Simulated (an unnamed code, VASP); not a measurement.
## TaAs in VASP and in the unnamed code

```
CELL_PARAMETERS angstrom
2.78151 0.00000 0.00000
0.00000 2.78151 0.00000
0.00000 0.00000 5.22203
ATOMIC_POSITIONS crystal
Ta 0.00000 0.00000 0.00000
As 0.00000 0.00000 0.50000
```

Alike in both runs: functional PBE; k mesh 6 × 6 × 4; occupations gaussian, width 0.1 eV; no spin polarisation.

The unnamed code relaxed the structure, and its values are those at the end. VASP's run is a single point on that final structure, the one shown.

|  | VASP | unnamed code |
| --- | --- | --- |
| version | VASP 6.6.1 | unnamed code |
| potentials or method | VASP PAW PBE potentials, release 64 (Ta_pv, As) | scalar-relativistic, plane waves, PAW |
| plane-wave cutoff (eV) | 520 | 420 |
| valence electrons in the cell | 16 | 28 |

|  | VASP | unnamed code | unnamed code less VASP |
| --- | --- | --- | --- |
| gap on the k mesh at the Fermi level (eV) | none | none | - |
| pressure (GPa) | 0.2 | 0.0 | -0.16 |

A gap of «none» marks a metal or a gap that the smearing closes. The functional is the same, so the differences come from potentials, cutoffs and numerics. VASP's potentials hold 16 valence electrons a cell and the unnamed code's 28, so a difference there can come from the potentials and not from the codes.

The k mesh is coarse, so the values compare programs but aren't converged. Neither program's run includes spin-orbit coupling.

Cost of the runs:

- unnamed code: 8.5 s of wall time on 1 thread of an AMD EPYC 7B13 (Zen 3), started by `dft run input.yaml --threads 1 --pin off --max-ram 2560MiB --backend cpu --events-out ev --progress --plain --runs-dir out`.

Each time is that of a single run on a shared host, so it is rough. The unnamed code's time covers its whole relaxation, of 6 steps. The unnamed code was a development build.
